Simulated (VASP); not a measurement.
Input of a VASP 6.6.1 run:

File INCAR:

```
SYSTEM = BaHfRe3B
PREC     = Accurate       ! precision mode
ENCUT    = 600            ! plane-wave cutoff, eV
EDIFF    = 1E-6           ! SCF threshold, eV
ISMEAR   = 0              ! smearing method
SIGMA    = 0.2            ! smearing width, eV
LREAL    = .FALSE.        ! projectors in reciprocal space
LASPH    = .TRUE.         ! aspherical terms in the spheres
NELM     = 120            ! most SCF steps
ALGO     = Normal         ! electronic algorithm
ISIF     = 2              ! what is computed and relaxed
LWAVE    = .FALSE.        ! write WAVECAR
LCHARG   = .TRUE.         ! write CHGCAR
GGA      = PE             ! functional
LELF     = .TRUE.         ! ELF
LVHAR    = .TRUE.       
NBANDS   = 31             ! bands
GGA_COMPAT= .FALSE.
```

The input KPOINTS:

```
regular mesh
0
G
  3 3 4
  0 0 0
```

File POSCAR:

```
BaHfRe3B
1.0
    5.4418620876      0.0000000000      0.0000000000
   -2.7209310438      4.7127908118      0.0000000000
    0.0000000000      0.0000000000      4.4239340159
Ba Hf Re B
1 1 3 1
Direct
    0.0000000000      0.0000000000      0.0000000000
    0.3333333333      0.6666666667      0.0000000000
    0.5108221632      0.0216443264      0.5000000000
    0.9783556736      0.4891778368      0.5000000000
    0.5108221632      0.4891778368      0.5000000000
    0.6666666667      0.3333333333      0.0000000000
```

Potentials or basis: VASP PAW PBE potentials, release 64 (Ba_sv, Hf_pv, Re, B).

Command:

```bash
$ cat potpaw_PBE.64/Ba_sv/POTCAR potpaw_PBE.64/Hf_pv/POTCAR potpaw_PBE.64/Re/POTCAR potpaw_PBE.64/B/POTCAR > POTCAR
$ mpirun -np 1 vasp_std > vasp.out
```

Q: What does it give for the pressure?

A: 0.4 GPa.

Q: Estimate the band gap on the k mesh.

A: Zero (bands 22 and 23 overlap by 1.58 eV).

Stress tensor (GPa, compression positive):
```
0.35 0.00 0.00
0.00 0.35 0.00
0.00 0.00 0.55
```

Caveat: the k points lie up to 0.44 Å⁻¹ apart, too coarse for converged energies and pressures of a metal; spin-orbit coupling is left out, which moves the levels of the heavy elements.

The PBE single point behind this (6 atoms in its input) took 49 s of wall time on one MPI rank of Intel Xeon (Emerald Rapids). The host was shared with other jobs.
